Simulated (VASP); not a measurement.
**LaBe2: relaxation of cell and atoms with PBE**

LaBe2:

```
La Be
1.0
     3.03725    0.00000    0.00000
     0.00000    3.03725    0.00000
     0.00000    0.00000    5.02287
La Be
1 2
Cartesian
  1.5186 1.5186 2.5114
  1.5186 1.5186 0.0000
  0.0000 0.0000 2.5114
```

The cell was generated, and may not be a known phase.

```json
{
 "Program": "VASP 6.6.1",
 "Task": "relaxation of cell and atoms",
 "Functional": "PBE",
 "Potentials or basis": "VASP PAW PBE potentials, release 64 (La, Be)",
 "Cutoff": "600 eV",
 "k mesh": "6 × 6 × 4",
 "Occupations": "gaussian, width 0.2 eV",
 "Spin": "no spin polarisation",
 "Dipole correction": "no",
 "Further INCAR settings": "ALGO = Normal; EDIFF = 1e-07; IBRION = 2; EDIFFG = -0.08; NSW = 36; ISIF = 3"
}
```

```yaml
Relaxed_volume: 32.83 Å³/atom
Relaxed_cell: a = 4.093 Å, b = 4.093 Å, c = 5.878 Å, α = 90.00°, β = 90.00°, γ = 90.00°
Space_group_after_relaxing_to_0.1_Å: P4/mmm (No. 123)
Energy_gained_by_relaxing: 1320.5 meV/atom
Ionic_steps: 8
Pressure_after_relaxing: -0.3 GPa
Band_gap_on_the_k_mesh: zero (an odd number of electrons rules out a gap without spin polarisation)
```

Stress tensor (GPa, compression positive):
```
-0.34  0.00  0.00
 0.00 -0.34  0.00
 0.00  0.00 -0.10
```

Step by step:
| step | energy change (eV) | largest force (eV/Å) | pressure (GPa) | volume (Å³) |
| --- | --- | --- | --- | --- |
| 1 | 0.0000 | 0.0000 | 41.06 | 46.34 |
| 2 | -3.6981 | 0.0000 | 4.99 | 77.74 |
| 3 | -3.8577 | 0.0000 | 2.70 | 85.16 |
| 4 | -3.9048 | 0.0000 | -0.60 | 101.29 |
| 5 | -3.9263 | 0.0000 | 0.56 | 94.81 |
| 6 | -3.9539 | 0.0000 | 0.11 | 96.70 |
| 7 | -3.9606 | 0.0000 | -0.37 | 99.07 |
| 8 | -3.9616 | 0.0000 | -0.26 | 98.49 |

Final structure:
```cif
data_structure
_symmetry_space_group_name_H-M 'P 1'
_symmetry_Int_Tables_number 1
_cell_length_a 4.0931
_cell_length_b 4.0931
_cell_length_c 5.8785
_cell_angle_alpha 90.000
_cell_angle_beta 90.000
_cell_angle_gamma 90.000
_cell_volume 98.49
loop_
_atom_site_label
_atom_site_type_symbol
_atom_site_fract_x
_atom_site_fract_y
_atom_site_fract_z
_atom_site_occupancy
La1 La 0.50000 0.50000 0.50000 1
Be1 Be 0.50000 0.50000 0.00000 1
Be2 Be 0.00000 0.00000 0.50000 1
```

Levels at points of the mesh, in eV from the Fermi level:
| k point | band 4 | band 5 | band 6 | band 7 | band 8 | band 9 | band 10 | band 11 |
| --- | --- | --- | --- | --- | --- | --- | --- | --- |
| (0.00, 0.00, 0.00) | -16.24 | -4.27 | -2.50 | 0.10 | 0.50 | 1.36 | 1.36 | 1.65 |
| (0.50, 0.00, 0.00) | -16.18 | -2.55 | -1.70 | -1.31 | -0.19 | -0.13 | 0.91 | 1.67 |
| (0.50, 0.50, 0.00) | -16.29 | -3.06 | -1.61 | 0.65 | 0.65 | 1.27 | 1.27 | 1.40 |
| (0.00, 0.00, 0.50) | -16.24 | -3.80 | -2.54 | -0.42 | 0.13 | 1.36 | 1.37 | 1.37 |
| (0.50, 0.00, 0.50) | -16.18 | -1.58 | -1.38 | -1.33 | -1.32 | -0.11 | -0.09 | 1.88 |
| (0.50, 0.50, 0.50) | -16.29 | -3.00 | -0.37 | -0.09 | -0.09 | 0.19 | 1.15 | 1.34 |

It took 2.4 min on 1 thread of Intel Xeon 8481C (shared host), peak memory 0.19 GiB.

Caveat: the volume moved by over 15 % at a fixed basis, so the end points are rough; spin-orbit coupling is left out, which moves the levels of the heavy elements.
